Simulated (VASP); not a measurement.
# Be7Hg (Pm-3m) in VASP: single point with PBE

Aim: the single point of Be7Hg with PBE.

Everything below comes from runs of VASP 6.6.1. Logs are shortened: lines on timing, memory, paths and dates and some standing lists are left out, and cuts for length are marked.

## Step 1: The cell of the first run

It takes space group Pm-3m (No. 221, cubic). The conventional cell has a = 4.652 Å, b = 4.652 Å, c = 4.652 Å, α = 90.00°, β = 90.00°, γ = 90.00°. Within 3.1 Å of Be (site symmetry 4/mmm) lie 4 Be at 2.33 Å and 2 Hg at 2.33 Å. Within 3.1 Å of Be (site symmetry 4/mmm) lie 6 Be at 2.33 Å. Within 3.1 Å of Be (site symmetry m-3m) lie 6 Be at 2.33 Å. Within 3.1 Å of Hg (site symmetry m-3m) lie 6 Be at 2.33 Å.

The cell was generated, and may not be a known phase.

## Step 2: Single point, PBE

INCAR reads:

```
PREC = Accurate ; ENCUT = 600
EDIFF = 1E-6 ; ISMEAR = 0
SIGMA = 0.1 ; LREAL = False
LASPH = True ; NELM = 120
ALGO = Normal ; ISIF = 2
LWAVE = False ; LCHARG = True
GGA = PE ; LELF = True
LVHAR = True ; NBANDS = 23
GGA_COMPAT = False
```

KPOINTS reads:

```
regular mesh
0
Gamma
  4 4 4
```

POSCAR reads:

```
Be7Hg
1.0
    4.6520391501      0.0000000000      0.0000000000
    0.0000000000      4.6520391501      0.0000000000
    0.0000000000      0.0000000000      4.6520391501
Be Hg
7 1
Direct
    0.5000000000      0.0000000000      0.0000000000
    0.0000000000      0.5000000000      0.0000000000
    0.0000000000      0.0000000000      0.5000000000
    0.0000000000      0.5000000000      0.5000000000
    0.5000000000      0.0000000000      0.5000000000
    0.5000000000      0.5000000000      0.0000000000
    0.5000000000      0.5000000000      0.5000000000
    0.0000000000      0.0000000000      0.0000000000
```

Potentials or basis: VASP PAW PBE potentials, release 64 (Be, Hg).

Launch:

```
> cat potpaw_PBE.64/Be/POTCAR potpaw_PBE.64/Hg/POTCAR > POTCAR
> mpirun -np 1 vasp_std > vasp.out
```

OUTCAR:

```text
PREC = Accurate
   ENCUT = 600
   EDIFF = 1E-6
   ISMEAR = 0
   LREAL = False
   LASPH = True
   NELM = 120
   ISIF = 2
   GGA = PE

 ion  position               nearest neighbor table
   1  0.500  0.000  0.000-   5 2.33   6 2.33   8 2.33   5 2.33   6 2.33   8 2.33
   2  0.000  0.500  0.000-   4 2.33   6 2.33   8 2.33   4 2.33   8 2.33   6 2.33
   3  0.000  0.000  0.500-   4 2.33   5 2.33   8 2.33   8 2.33   4 2.33   5 2.33
   4  0.000  0.500  0.500-   2 2.33   3 2.33   7 2.33   2 2.33   3 2.33   7 2.33
   5  0.500  0.000  0.500-   1 2.33   3 2.33   7 2.33   1 2.33   7 2.33   3 2.33
   6  0.500  0.500  0.000-   1 2.33   2 2.33   7 2.33   7 2.33   1 2.33   2 2.33
   7  0.500  0.500  0.500-   4 2.33   5 2.33   6 2.33   6 2.33   5 2.33   4 2.33
   8  0.000  0.000  0.000-   1 2.33   2 2.33   3 2.33   3 2.33   2 2.33   1 2.33

  LATTYP: Found a simple cubic cell.
 ALAT       =     4.6520391501

  Lattice vectors:

 A1 = (   4.6520391501,   0.0000000000,   0.0000000000)
 A2 = (   0.0000000000,   4.6520391501,   0.0000000000)
 A3 = (   0.0000000000,   0.0000000000,   4.6520391501)

Analysis of symmetry for initial positions (statically):
=====================================================================
 Subroutine PRICEL returns:
 Original cell was already a primitive cell.

 Routine SETGRP: Setting up the symmetry group for a
 simple cubic supercell.

 Subroutine GETGRP returns: Found 48 space group operations
 (whereof 48 operations were pure point group operations)
 out of a pool of 48 trial point group operations.

The static configuration has the point symmetry O_h .

Analysis of symmetry for dynamics (positions and initial velocities):
=====================================================================
 Subroutine PRICEL returns:
 Original cell was already a primitive cell.

 Routine SETGRP: Setting up the symmetry group for a
 simple cubic supercell.

 Subroutine GETGRP returns: Found 48 space group operations
 (whereof 48 operations were pure point group operations)
 out of a pool of 48 trial point group operations.

The dynamic configuration has the point symmetry O_h .

 Subroutine INISYM returns: Found 48 space group operations
 (whereof 48 operations are pure point group operations),
 and found     1 'primitive' translations

----------------------------------------------------------------------------------------

                                     Primitive cell

  volume of cell :     100.6770

  direct lattice vectors                    reciprocal lattice vectors
     4.652039150  0.000000000  0.000000000     0.214959498  0.000000000  0.000000000
     0.000000000  4.652039150  0.000000000     0.000000000  0.214959498  0.000000000
     0.000000000  0.000000000  4.652039150     0.000000000  0.000000000  0.214959498

  length of vectors
     4.652039150  4.652039150  4.652039150     0.214959498  0.214959498  0.214959498

  position of ions in fractional coordinates (direct lattice)
     0.500000000  0.000000000  0.000000000
     0.000000000  0.500000000  0.000000000
     0.000000000  0.000000000  0.500000000
     0.000000000  0.500000000  0.500000000
     0.500000000  0.000000000  0.500000000
     0.500000000  0.500000000  0.000000000
     0.500000000  0.500000000  0.500000000
     0.000000000  0.000000000  0.000000000

  ion indices of the primitive-cell ions
   primitive index   ion index
                 1           1
                 2           2
                 3           3
                 4           4
                 5           5
                 6           6
                 7           7
                 8           8

----------------------------------------------------------------------------------------

 KPOINTS: regular mesh

Automatic generation of k-mesh.
 Grid dimensions read from file:
 generate k-points for:    4    4    4

 Generating k-lattice:

  Cartesian coordinates                     Fractional coordinates (reciprocal lattice)
     0.053739874  0.000000000  0.000000000     0.250000000  0.000000000  0.000000000
     0.000000000  0.053739874  0.000000000     0.000000000  0.250000000  0.000000000
     0.000000000  0.000000000  0.053739874     0.000000000  0.000000000  0.250000000

  Length of vectors
     0.053739874  0.053739874  0.053739874

  Shift w.r.t. Gamma in fractional coordinates (k-lattice)
     0.000000000  0.000000000  0.000000000

 Subroutine IBZKPT returns following result:
 ===========================================

 Found     10 irreducible k-points:

 Following reciprocal coordinates:
            Coordinates               Weight
  0.000000  0.000000  0.000000      1.000000
  0.250000  0.000000  0.000000      6.000000
  0.500000  0.000000  0.000000      3.000000
  0.250000  0.250000  0.000000     12.000000
  0.500000  0.250000  0.000000     12.000000
  0.500000  0.500000  0.000000      3.000000
  0.250000  0.250000  0.250000      8.000000
  0.500000  0.250000  0.250000     12.000000
  0.500000  0.500000  0.250000      6.000000
  0.500000  0.500000  0.500000      1.000000
   k-points           NKPTS =     10   k-points in BZ     NKDIM =     10   number of bands    NBANDS=     23
   number of dos      NEDOS =    301   number of ions     NIONS =      8
   total plane-waves  NPLWV =  64000
   dimension x,y,z NGX =    40 NGY =   40 NGZ =   40
   dimension x,y,z NGXF=    80 NGYF=   80 NGZF=   80
   ions per type =               7   1
   NGX,Y,Z   is equivalent  to a cutoff of  14.29, 14.29, 14.29 a.u.
   NGXF,Y,Z  is equivalent  to a cutoff of  28.59, 28.59, 28.59 a.u.
 SYSTEM =  unknown system
   PREC   = accura    normal or accurate (medium, high low for compatibility)
   ISTART =      0    job   : 0-new  1-cont  2-samecut
   ICHARG =      2    charge: 1-file 2-atom 10-const
   ISPIN  =      1    spin polarized calculation?
   LNONCOLLINEAR =      F non collinear calculations
   LSORBIT =      F    spin-orbit coupling
   LASPH  =      T    aspherical Exc in radial PAW
   ENCUT  =  600.0 eV  44.10 Ry    6.64 a.u.   9.29  9.29  9.29*2*pi/ulx,y,z
   NELM   =    120;   NELMIN=  2; NELMDL= -5     # of ELM steps
   EDIFF  = 0.1E-05   stopping-criterion for ELM
   LREAL  =      F    real-space projection
   EDIFFG = 0.1E-04   stopping-criterion for IOM
   NSW    =      0    number of steps for IOM
   IBRION =     -1    ionic relax: 0-MD 1-quasi-New 2-CG
   NFREE  =      0    steps in history (QN), initial steepest desc. (CG)
   ISIF   =      2    stress and relaxation
   ISYM   =      2    0-nonsym 1-usesym 2-fastsym
   POTIM  = 0.5000    time-step for ionic-motion
   TEBEG  =    0.0;   TEEND  =   0.0 temperature during run
   PSTRESS=    0.0 pullay stress
   NELECT =      26.0000    total number of electrons
   NUPDOWN=      -1.0000    fix difference up-down
   EMIN   =  10.00;   EMAX   =-10.00  energy-range for DOS
   EFERMI =   0.00;   METHOD = LEGACY
   ISMEAR =     0;   SIGMA  =   0.10  broadening in eV -4-tet -1-fermi 0-gaus
   EFERMI_NEDOS =   21; number of points for ismear=-14 and -15
   IALGO  =     38    algorithm
   IMIX   =      4    mixing-type and parameters
     AMIX     =   0.40;   BMIX     =  1.00
     AMIX_MAG =   1.60;   BMIX_MAG =  1.00
  volume/ion in A,a.u.               =      12.58        84.93
  Fermi-wavevector in a.u.,A,eV,Ry     =   1.042532  1.970099 14.787795  1.086872
  Thomas-Fermi vector in A             =   2.177201
   LORBIT       =      0    0 simple, 1 ext, 2 COOP (PROOUT), +10 PAW based schemes
   GGA     = PE    functional components
   LHFCALC =     F    Hartree Fock is set to
   AEXX    =    0.0000 exact exchange contribution
   IVDW    =     0    specifies the selected vdW correction
   LEPSILON=     F    determine dielectric tensor
   LRPA    =     F    only Hartree local field effects (RPA)
 non-spin polarized calculation
 Gauss-broadening in eV      SIGMA  =   0.10
  energy-cutoff  :      600.00
  volume of cell :      100.68
 maximum number of plane-waves:      3407
 NGX is ok and might be reduce to    40

 number of electron      25.9999998 magnetization

 Free energy of the ion-electron system (eV)
  ---------------------------------------------------
  ext. energy  EPLUGINS =         0.00000000
  ---------------------------------------------------
  free energy    TOTEN  =       -18.20740927 eV

  energy without entropy =      -18.16984159  energy(sigma->0) =      -18.18862543

 E-fermi :   4.1331     XC(G=0):  -9.8711

 val. band max:        4.1072361669   @ k =   0.5000   0.5000   0.0000
 cond. band min:       4.1608785709   @ k =   0.2500   0.2500   0.0000
 fundamental gap:      0.0536424040
 Fermi energy:         4.1331024130

 k-point     1 :       0.0000    0.0000    0.0000
  band No.  band energies     occupation
      1      -5.5320      2.00000
      2      -4.6807      2.00000
      3      -4.6807      2.00000
      4      -3.9214      2.00000
      5      -3.9214      2.00000
      6      -3.9214      2.00000
[... 15 lines left out ...]
     22       9.3634      0.00000
     23      10.0152      0.00000

 k-point     2 :       0.2500    0.0000    0.0000
  band No.  band energies     occupation
      1      -5.1954      2.00000
      2      -4.6717      2.00000
      3      -4.6515      2.00000
      4      -4.0002      2.00000
      5      -4.0002      2.00000
      6      -3.9186      2.00000
[... 15 lines left out ...]
     22       9.5801      0.00000
     23      11.0076      0.00000

 k-point     3 :       0.5000    0.0000    0.0000
  band No.  band energies     occupation
      1      -4.8393      2.00000
      2      -4.6626      2.00000
      3      -4.2545      2.00000
      4      -4.0731      2.00000
      5      -4.0731      2.00000
      6      -3.9157      2.00000
[... 15 lines left out ...]
     22       9.6156      0.00000
     23       9.7872      0.00000

 k-point     4 :       0.2500    0.2500    0.0000
  band No.  band energies     occupation
      1      -4.8757      2.00000
      2      -4.6468      2.00000
      3      -4.6291      2.00000
      4      -4.0985      2.00000
      5      -3.9991      2.00000
      6      -3.9867      2.00000
[... 15 lines left out ...]
     22      10.6876      0.00000
     23      10.9882      0.00000

 k-point     5 :       0.5000    0.2500    0.0000
  band No.  band energies     occupation
      1      -4.7168      2.00000
      2      -4.6332      2.00000
      3      -4.2545      2.00000
      4      -4.0625      2.00000
      5      -4.0431      2.00000
      6      -3.9857      2.00000
[... 15 lines left out ...]
     22      10.4962      0.00000
     23      10.9431      0.00000

 k-point     6 :       0.5000    0.5000    0.0000
  band No.  band energies     occupation
      1      -4.6864      2.00000
      2      -4.5784      2.00000
      3      -4.3704      2.00000
      4      -4.0519      2.00000
      5      -4.0519      2.00000
      6      -3.4713      2.00000
[... 15 lines left out ...]
     22      11.3774      0.00000
     23      11.3774      0.00000

 k-point     7 :       0.2500    0.2500    0.2500
  band No.  band energies     occupation
      1      -4.6372      2.00000
      2      -4.6372      2.00000
      3      -4.5399      2.00000
      4      -4.0860      2.00000
      5      -4.0860      2.00000
      6      -4.0508      2.00000
[... 15 lines left out ...]
     22      10.6470      0.00000
     23      10.6477      0.00000

 k-point     8 :       0.5000    0.2500    0.2500
  band No.  band energies     occupation
      1      -4.6293      2.00000
      2      -4.6268      2.00000
      3      -4.2501      2.00000
      4      -4.1753      2.00000
      5      -4.0996      2.00000
      6      -3.7509      2.00000
[... 15 lines left out ...]
     22      10.1316      0.00000
     23      10.6438      0.00000

 k-point     9 :       0.5000    0.5000    0.2500
  band No.  band energies     occupation
      1      -4.6213      2.00000
      2      -4.5741      2.00000
      3      -4.3253      2.00000
      4      -4.1762      2.00000
      5      -4.1762      2.00000
      6      -3.1967      2.00000
[... 15 lines left out ...]
     22      10.8768      0.00000
     23      10.9465      0.00000

 k-point    10 :       0.5000    0.5000    0.5000
  band No.  band energies     occupation
      1      -4.5698      2.00000
      2      -4.5698      2.00000
      3      -4.2796      2.00000
      4      -4.2796      2.00000
      5      -4.2796      2.00000
      6      -2.6890      2.00000
[... 15 lines left out ...]
     22       9.8141      0.00000
     23       9.8141      0.00000

------------------------ aborting loop because EDIFF is reached ----------------------------------------

  FORCE on cell =-STRESS in cart. coord.  units (eV):
  Direction    XX          YY          ZZ          XY          YZ          ZX
  --------------------------------------------------------------------------------------
  -------------------------------------------------------------------------------------
  Total        0.0677682      0.0677682      0.0677682     -0.0000000     -0.0000000      0.0000000
  in kB        1.0784667      1.0784667      1.0784667     -0.0000000     -0.0000000      0.0000000
  external PRESSURE =       1.0784667 kB  Pullay stress =       0.0000000 kB

 VOLUME and BASIS-vectors are now :
 -----------------------------------------------------------------------------
  energy-cutoff  :      600.00
  volume of cell :      100.68
      direct lattice vectors                 reciprocal lattice vectors
     4.652039150  0.000000000  0.000000000     0.214959498  0.000000000  0.000000000
     0.000000000  4.652039150  0.000000000     0.000000000  0.214959498  0.000000000
     0.000000000  0.000000000  4.652039150     0.000000000  0.000000000  0.214959498

 POSITION                                       TOTAL-FORCE (eV/Angst)
 -----------------------------------------------------------------------------------
      2.32602      0.00000      0.00000         0.000000      0.000000      0.000000
      0.00000      2.32602      0.00000         0.000000      0.000000      0.000000
      0.00000      0.00000      2.32602         0.000000      0.000000      0.000000
      0.00000      2.32602      2.32602         0.000000      0.000000      0.000000
      2.32602      0.00000      2.32602         0.000000      0.000000      0.000000
      2.32602      2.32602      0.00000         0.000000      0.000000      0.000000
      2.32602      2.32602      2.32602         0.000000      0.000000      0.000000
      0.00000      0.00000      0.00000         0.000000      0.000000      0.000000
 -----------------------------------------------------------------------------------
    total drift:                               -0.000000      0.000000      0.000000

  FREE ENERGIE OF THE ION-ELECTRON SYSTEM (eV)
  ---------------------------------------------------
  free  energy   TOTEN  =       -18.2074092673 eV

  energy  without entropy=      -18.1698415908  energy(sigma->0) =      -18.18862543
```

Run time: 39 s. Hardware: 1 thread of Intel Xeon (Emerald Rapids), shared host; peak memory 0.25 GiB.

What came out:

- Free energy: -18.2074 eV
- Pressure: 0.1 GPa
- Band gap on the k mesh: zero (bands 13 and 14 overlap by 1.65 eV)

Caveat: spin-orbit coupling is left out, which moves the levels of the heavy elements.

The gap in the log of VASP goes by the Fermi energy; the results here count the filled bands.